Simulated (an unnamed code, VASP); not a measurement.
**Si: VASP beside the unnamed code**

INCAR

```
SYSTEM = Si
  PREC = Accurate
  ENCUT = 500
  EDIFF = 1E-6
  ISMEAR = -4
  SIGMA = 0.05
  LREAL = .False.
  LASPH = .True.
  NELM = 120
  ALGO = Normal
  ISIF = 2
  LWAVE = .False.
  LCHARG = .False.
  GGA = PE
  NBANDS = 11
  GGA_COMPAT = .False.
```

File KPOINTS:

```
regular mesh
0
Gamma
  8 8 8
  0 0 0
```

Contents of POSCAR:

```
Si
1.0
    0.0000000000      2.7451369966      2.7451369966
    2.7348811921      0.0102558045      2.7348811921
    2.7348811921      2.7348811921      0.0102558045
Si
2
Direct
    0.5000000000      0.5000000000      0.5000000000
    0.7500000000      0.7500000000      0.7500000000
```

Input for the unnamed code:

```yaml
crystal:
  lattice:
    - [0.0, 2.7451369966, 2.7451369966]
    - [2.7348811921, 0.0102558045, 2.7348811921]
    - [2.7348811921, 2.7348811921, 0.0102558045]
  atoms:
    - { symbol: Si, position: [0.5, 0.5, 0.5] }
    - { symbol: Si, position: [0.75, 0.75, 0.75] }
basis:
  ecutwfc: 420
kpoints:
  mp_grid: { grid: [8, 8, 8] }
hamiltonian:
  xc: pbe
scf:
  occupations: { method: tetrahedron_uncorrected }
output:
  forces: true
  eigenvalues: true
  stress: true
```

Alike in both runs: task single point; functional PBE; k mesh 8 × 8 × 8; no spin polarisation.

|  | VASP | unnamed code |
| --- | --- | --- |
| version | VASP 6.6.1 | unnamed code |
| potentials or method | VASP PAW PBE potentials, release 64 (Si) | scalar-relativistic, plane waves, PAW |
| plane-wave cutoff (eV) | 500 | 420 |
| occupations | tetrahedron | tetrahedron-uncorrected |
| valence electrons in the cell | 8 | 8 |

```tsv
	VASP	unnamed code	unnamed code less VASP
gap on the k mesh at the Fermi level (eV)	0.64	0.64	-0.002
pressure (GPa)	0.0	0.0	+0.08
traceless stress, the component that is largest in VASP (GPa)	-0.74	-0.74	+0.003
rms of the force components (eV/Å)	0.039	0.039	+0.0003
```

Atom by atom the forces differ by 0.000 eV/Å (rms over components). The unnamed code's warnings: band table not solved further.

Run times:

- unnamed code: 1.7 s of wall time on 1 thread of an Arm Neoverse V2, started by `dft run input.yaml --threads 1 --pin off --max-ram 2560MiB --backend cpu --events-out ev --progress --plain --runs-dir out`.

Each run was timed once on a host shared with other jobs, which can slow it. A time includes anything else that the run computed. The unnamed code was a development build.
